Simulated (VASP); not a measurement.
# Nb2Br3 (P-3m1) in VASP: relaxation of cell and atoms with PBE

Aim: the relaxation of cell and atoms of Nb2Br3 with PBE.

All numbers are computed with VASP 6.6.1; they aren't measurements. Logs are shortened: lines on timing, memory, paths and dates and some standing lists are left out, and cuts for length are marked.

### 1 The cell of the first run

It takes space group P-3m1 (No. 164, trigonal). Conventional cell: a = 4.441 Å, b = 4.441 Å, c = 6.909 Å, α = 90.00°, β = 90.00°, γ = 120.00°. Nb (site symmetry 3m) has 7 Br at 2.67 to 3.07 Å within 3.5 Å. Br (site symmetry -3m) has 6 Nb at 3.07 Å and 6 Br at 3.55 Å within 4.0 Å. Within 3.6 Å of Br (site symmetry 3m) lie 4 Nb at 2.67 to 2.76 Å and 6 Br at 3.25 to 3.55 Å.

### 2 Relaxation of cell and atoms, PBE, collinear spin

Input file INCAR:

```
SYSTEM = Nb2Br3
ALGO = Normal
EDIFF = 1E-6
EDIFFG = -0.04
ENCUT = 600
GGA = PE
IBRION = 2
ISIF = 3
ISMEAR = 0
ISPIN = 2
LASPH = .True.
LCHARG = .False.
LMAXMIX = 4
LORBIT = 11
LREAL = .False.
LWAVE = .False.
MAGMOM = 2.11 2.11 0 0 0
NELM = 150
NSW = 90
PREC = Accurate
SIGMA = 0.1
```

Input file KPOINTS:

```
k-points
0
Gamma
  6 6 4
  0 0 0
```

Input file POSCAR:

```
Nb2Br3
1.0
    4.4408492621      0.0000000000      0.0000000000
   -2.2204246311      3.8458882753      0.0000000000
    0.0000000000      0.0000000000      6.9092400956
Nb Br
2 3
Direct
    0.3333333333      0.6666666667      0.2450000000
    0.6666666667      0.3333333333      0.7550000000
    0.0000000000      0.0000000000      0.0000000000
    0.3333333333      0.6666666667      0.6450000000
    0.6666666667      0.3333333333      0.3550000000
```

Potentials or basis: VASP PAW PBE potentials, release 64 (Nb_sv, Br).

The run is started by

```bash
> cat potpaw_PBE.64/Nb_sv/POTCAR potpaw_PBE.64/Br/POTCAR > POTCAR
> mpirun -np 1 vasp_std > vasp.out
```

OUTCAR:

```text
SYSTEM = Nb2Br3
   EDIFF = 1E-6
   EDIFFG = -0.04
   ENCUT = 600
   GGA = PE
   IBRION = 2
   ISIF = 3
   ISMEAR = 0
   ISPIN = 2
   LASPH = .True.
   LORBIT = 11
   LREAL = .False.
   NELM = 150
   NSW = 90
   PREC = Accurate

 ion  position               nearest neighbor table
   1  0.333  0.667  0.245-   5 2.67   5 2.67   5 2.67   4 2.76
   2  0.667  0.333  0.755-   4 2.67   4 2.67   4 2.67   5 2.76
   3  0.000  0.000  0.000-
   4  0.333  0.667  0.645-   2 2.67   2 2.67   2 2.67   1 2.76
   5  0.667  0.333  0.355-   1 2.67   1 2.67   1 2.67   2 2.76

  LATTYP: Found a hexagonal cell.
 ALAT       =     4.4408492621
 C/A-ratio  =     1.5558375635

  Lattice vectors:

 A1 = (   4.4408492621,   0.0000000000,   0.0000000000)
 A2 = (  -2.2204246311,   3.8458882753,   0.0000000000)
 A3 = (   0.0000000000,   0.0000000000,   6.9092400956)

Analysis of symmetry for initial positions (statically):
=====================================================================
 Subroutine PRICEL returns:
 Original cell was already a primitive cell.

 Routine SETGRP: Setting up the symmetry group for a
 hexagonal supercell.

 Subroutine GETGRP returns: Found 12 space group operations
 (whereof 12 operations were pure point group operations)
 out of a pool of 24 trial point group operations.

The static configuration has the point symmetry D_3d.

Analysis of symmetry for dynamics (positions and initial velocities):
=====================================================================
 Subroutine PRICEL returns:
 Original cell was already a primitive cell.

 Routine SETGRP: Setting up the symmetry group for a
 hexagonal supercell.

 Subroutine GETGRP returns: Found 12 space group operations
 (whereof 12 operations were pure point group operations)
 out of a pool of 24 trial point group operations.

The dynamic configuration has the point symmetry D_3d.

Analysis of structural, dynamic, and magnetic symmetry:
=====================================================================
 Subroutine PRICEL returns:
 Original cell was already a primitive cell.

 Routine SETGRP: Setting up the symmetry group for a
 hexagonal supercell.

 Subroutine GETGRP returns: Found 12 space group operations
 (whereof 12 operations were pure point group operations)
 out of a pool of 24 trial point group operations.

The overall configuration has the point symmetry D_3d.

 Subroutine INISYM returns: Found 12 space group operations
 (whereof 12 operations are pure point group operations),
 and found     1 'primitive' translations

----------------------------------------------------------------------------------------

                                     Primitive cell

  volume of cell :     118.0030

  direct lattice vectors                    reciprocal lattice vectors
     4.440849262  0.000000000  0.000000000     0.225182153  0.130008977  0.000000000
    -2.220424631  3.845888275  0.000000000     0.000000000  0.260017954  0.000000000
     0.000000000  0.000000000  6.909240096     0.000000000  0.000000000  0.144733717

  length of vectors
     4.440849262  4.440849262  6.909240096     0.260017954  0.260017954  0.144733717

  position of ions in fractional coordinates (direct lattice)
     0.333333333  0.666666667  0.245000000
     0.666666667  0.333333333  0.755000000
     0.000000000  0.000000000  0.000000000
     0.333333333  0.666666667  0.645000000
     0.666666667  0.333333333  0.355000000

  ion indices of the primitive-cell ions
   primitive index   ion index
                 1           1
                 2           2
                 3           3
                 4           4
                 5           5

----------------------------------------------------------------------------------------

 KPOINTS: k-points

Automatic generation of k-mesh.
 Grid dimensions read from file:
 generate k-points for:    6    6    4

 Generating k-lattice:

  Cartesian coordinates                     Fractional coordinates (reciprocal lattice)
     0.037530359  0.021668163  0.000000000     0.166666667  0.000000000  0.000000000
     0.000000000  0.043336326  0.000000000     0.000000000  0.166666667  0.000000000
     0.000000000  0.000000000  0.036183429     0.000000000  0.000000000  0.250000000

  Length of vectors
     0.043336326  0.043336326  0.036183429

  Shift w.r.t. Gamma in fractional coordinates (k-lattice)
     0.000000000  0.000000000  0.000000000

 Subroutine IBZKPT returns following result:
 ===========================================

 Found     24 irreducible k-points:

 Following reciprocal coordinates:
            Coordinates               Weight
  0.000000  0.000000  0.000000      1.000000
  0.166667  0.000000  0.000000      6.000000
  0.333333  0.000000  0.000000      6.000000
  0.500000  0.000000  0.000000      3.000000
  0.166667  0.166667  0.000000      6.000000
  0.333333  0.166667  0.000000     12.000000
[... 16 lines left out ...]
  0.333333  0.166667  0.500000     12.000000
  0.333333  0.333333  0.500000      2.000000
   k-points           NKPTS =     24   k-points in BZ     NKDIM =     24   number of bands    NBANDS=     30
   number of dos      NEDOS =    301   number of ions     NIONS =      5
   total plane-waves  NPLWV =  72576
   dimension x,y,z NGX =    36 NGY =   36 NGZ =   56
   dimension x,y,z NGXF=    72 NGYF=   72 NGZF=  112
   ions per type =               2   3
   NGX,Y,Z   is equivalent  to a cutoff of  13.48, 13.48, 13.47 a.u.
   NGXF,Y,Z  is equivalent  to a cutoff of  26.95, 26.95, 26.95 a.u.
 SYSTEM =  Nb2Br3
   PREC   = accura    normal or accurate (medium, high low for compatibility)
   ISTART =      0    job   : 0-new  1-cont  2-samecut
   ICHARG =      2    charge: 1-file 2-atom 10-const
   ISPIN  =      2    spin polarized calculation?
   LNONCOLLINEAR =      F non collinear calculations
   LSORBIT =      F    spin-orbit coupling
   LASPH  =      T    aspherical Exc in radial PAW
   ENCUT  =  600.0 eV  44.10 Ry    6.64 a.u.   8.87  8.87 13.80*2*pi/ulx,y,z
   NELM   =    150;   NELMIN=  2; NELMDL= -5     # of ELM steps
   EDIFF  = 0.1E-05   stopping-criterion for ELM
   LREAL  =      F    real-space projection
   EDIFFG = -.4E-01   stopping-criterion for IOM
   NSW    =     90    number of steps for IOM
   IBRION =      2    ionic relax: 0-MD 1-quasi-New 2-CG
   NFREE  =      1    steps in history (QN), initial steepest desc. (CG)
   ISIF   =      3    stress and relaxation
   ISYM   =      2    0-nonsym 1-usesym 2-fastsym
   POTIM  = 0.5000    time-step for ionic-motion
   TEBEG  =    0.0;   TEEND  =   0.0 temperature during run
   PSTRESS=    0.0 pullay stress
   NELECT =      47.0000    total number of electrons
   NUPDOWN=      -1.0000    fix difference up-down
   EMIN   =  10.00;   EMAX   =-10.00  energy-range for DOS
   EFERMI =   0.00;   METHOD = LEGACY
   ISMEAR =     0;   SIGMA  =   0.10  broadening in eV -4-tet -1-fermi 0-gaus
   EFERMI_NEDOS =   21; number of points for ismear=-14 and -15
   IALGO  =     38    algorithm
   IMIX   =      4    mixing-type and parameters
     AMIX     =   0.40;   BMIX     =  1.00
     AMIX_MAG =   1.60;   BMIX_MAG =  1.00
  volume/ion in A,a.u.               =      23.60       159.26
  Fermi-wavevector in a.u.,A,eV,Ry     =   1.204508  2.276191 19.739879  1.450840
  Thomas-Fermi vector in A             =   2.340231
   LORBIT       =     11    0 simple, 1 ext, 2 COOP (PROOUT), +10 PAW based schemes
   GGA     = PE    functional components
   LHFCALC =     F    Hartree Fock is set to
   AEXX    =    0.0000 exact exchange contribution
   IVDW    =     0    specifies the selected vdW correction
   LEPSILON=     F    determine dielectric tensor
   LRPA    =     F    only Hartree local field effects (RPA)
 conjugate gradient relaxation of ions
 spin polarized calculation
 Gauss-broadening in eV      SIGMA  =   0.10
  energy-cutoff  :      600.00
  volume of cell :      118.00
 maximum number of plane-waves:      3978
   NGX = 17   NGY = 17   NGZ = 27

--------------------------------------- Ionic step        1  -------------------------------------------

 number of electron      46.9999997 magnetization       6.0276455

 Free energy of the ion-electron system (eV)
  ---------------------------------------------------
  ext. energy  EPLUGINS =         0.00000000
  ---------------------------------------------------
  free energy    TOTEN  =       -23.05238609 eV

  energy without entropy =      -23.02170844  energy(sigma->0) =      -23.03704726

------------------------ aborting loop because EDIFF is reached ----------------------------------------

  FORCE on cell =-STRESS in cart. coord.  units (eV):
  Direction    XX          YY          ZZ          XY          YZ          ZX
  --------------------------------------------------------------------------------------
  -------------------------------------------------------------------------------------
  Total        2.9578870      2.9578870      4.1126271     -0.0000000      0.0000000     -0.0000000
  in kB       40.1605071     40.1605071     55.8389107     -0.0000000      0.0000000     -0.0000000
  external PRESSURE =      45.3866416 kB  Pullay stress =       0.0000000 kB
[... 3293 lines left out ...]
     29       9.8255      0.00000
     30       9.8255      0.00000

[... ionic steps 4 to 30 ...]

--------------------------------------- Ionic step       31  -------------------------------------------

 number of electron      46.9999992 magnetization       0.0309409

------------------------ aborting loop because EDIFF is reached ----------------------------------------
[... 73 lines left out ...]
--------------------------------------- Ionic step       33  -------------------------------------------

 number of electron      46.9999994 magnetization       0.0050077

 Free energy of the ion-electron system (eV)
  ---------------------------------------------------
  ext. energy  EPLUGINS =         0.00000000
  ---------------------------------------------------
  free energy    TOTEN  =       -25.12720284 eV

  energy without entropy =      -25.10489276  energy(sigma->0) =      -25.11604780

 E-fermi :   5.6102     XC(G=0):  -9.2949

 val. band max:        5.5346653830   @ k =   0.1667   0.0000   0.2500
 cond. band min:       5.6145825333   @ k =   0.5000   0.0000   0.0000
 fundamental gap:      0.0799171503
 Fermi energy:         5.6101998406
[... 1619 lines left out ...]
  FREE ENERGIE OF THE ION-ELECTRON SYSTEM (eV)
  ---------------------------------------------------
  free  energy   TOTEN  =       -25.1272028448 eV

  energy  without entropy=      -25.1048927628  energy(sigma->0) =      -25.11604780

 reached required accuracy - stopping structural energy minimisation

 total charge

# of ion       s       p       d       tot
------------------------------------------
    1        2.122   5.956   2.621  10.699
    2        2.122   5.956   2.621  10.699
    3        1.592   3.234   0.206   5.031
    4        1.611   3.210   0.017   4.839
    5        1.611   3.210   0.017   4.839
--------------------------------------------------
tot          9.058  21.566   5.482  36.107

 magnetization (x)

# of ion       s       p       d       tot
------------------------------------------
    1        0.000   0.000   0.001   0.001
    2        0.000   0.000   0.001   0.001
    3       -0.000   0.000   0.000   0.000
    4        0.000   0.000   0.000   0.000
    5        0.000   0.000   0.000   0.000
--------------------------------------------------
tot          0.000   0.000   0.003   0.003
```

Run time: 82 min. Hardware: 1 thread of Oxide Virtual Turin-like, shared host; peak memory 0.39 GiB.

Results:

```yaml
Free_energy: -25.1272 eV
Relaxed_volume: 26.10 Å³/atom
Relaxed_cell: a = 4.161 Å, b = 4.161 Å, c = 8.701 Å, α = 90.00°, β = 90.00°, γ = 120.00°
Space_group_after_relaxing_to_0.1_Å: P-3m1 (No. 164)
Pressure_after_relaxing: 0.2 GPa
Largest_force_after_relaxing: 0.027 eV/Å
Net_moment: 0.01 μB per cell
Valence_electrons_inside_the_program's_atomic_spheres: Nb 10.70; Br 5.03, 4.84 (each value once)
```

Forces in eV/Å, atoms in the order of the input:
```
Nb   0.000  0.000  0.027
Nb   0.000  0.000 -0.027
Br   0.000  0.000  0.000
Br   0.000  0.000  0.014
Br   0.000  0.000 -0.014
```

Final structure:
```xyz
5
Lattice="4.1612 0.0000 0.0000 -2.0806 3.6037 0.0000 0.0000 0.0000 8.7015" Properties=species:S:1:pos:R:3 pbc="T T T"
Nb    0.0000    2.4025    0.9232
Nb    2.0806    1.2012    7.7782
Br    0.0000    0.0000    0.0000
Br    0.0000    2.4025    6.0359
Br    2.0806    1.2012    2.6656
```

Caveat: a cell axis changed by over 15 % at a fixed basis, so the end point is rough; this functional lacks dispersion, which binds layers or chains, so the pressure and a relaxed spacing across them are unreliable.
